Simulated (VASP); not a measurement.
Runs of VASP 6.6.1 on SnSe2. The structure is that of space group C2/m (No. 12), or close to it. The cells are those of the table. 

| cell | gap on the mesh (eV) | pressure (GPa) | largest force (eV/Å) |
| --- | --- | --- | --- |
| a = 3.811, b = 4.247, c = 6.137 Å, angles 90.0, 90.0, 116.7°, 3 atoms | none | -6.2 | 0.32 |
| a = 3.811, b = 3.599, c = 6.137 Å, angles 90.0, 90.0, 122.0°, 3 atoms | (a) | (b) | 1.09 |
| a = 3.811, b = 4.137, c = 6.137 Å, angles 90.0, 90.0, 117.4°, 3 atoms | 0.04 | -5.1 | 0.17 |
| a = 3.811, b = 3.391, c = 6.137 Å, angles 90.0, 90.0, 124.2°, 3 atoms | none | 19.7 | 2.23 |
| a = 3.811, b = 3.494, c = 6.137 Å, angles 90.0, 90.0, 123.0°, 3 atoms | none | 13.1 | 1.58 |

Alike in all rows: task single point; level LDA; potentials or basis VASP PAW LDA potentials, release 64 (Sn_d, Se); no spin polarisation; k mesh 9 × 9 × 6; cutoff (eV) 520; smearing gaussian 0.05 eV.

Q: Fill in the values left out.

A: (a) 0.20; (b) 7.9.

Caveats: semilocal functionals underestimate gaps, and a narrow one can read as zero; spin-orbit coupling is left out, which moves the levels of the heavy elements; forces of over 1 eV/Å act on the atoms, so gaps and moduli don't describe the material at rest (at least some runs); the stress differs along the axes, from -11 to -4 GPa (at least some runs); the stress differs along the axes, from 5 to 12 GPa (at least some runs); the stress differs along the axes, from -9 to -3 GPa (at least some runs); the stress differs along the axes, from 13 to 31 GPa (at least some runs).

A k mesh can miss the band edges, and the runs leave out spin-orbit coupling on Se, Sn.

A gap of «none» marks levels without a gap at the run's occupations.

Run times: 5 timed runs behind this (LDA single point; inputs of 3 atoms) took 87 s to 2.2 min of wall time each (median 96 s), on one MPI rank of Intel Xeon Platinum 8488C (Sapphire Rapids). Launch command: `mpirun -np 1 vasp_std > vasp.out`. The hosts were shared with other jobs, which can slow a run.
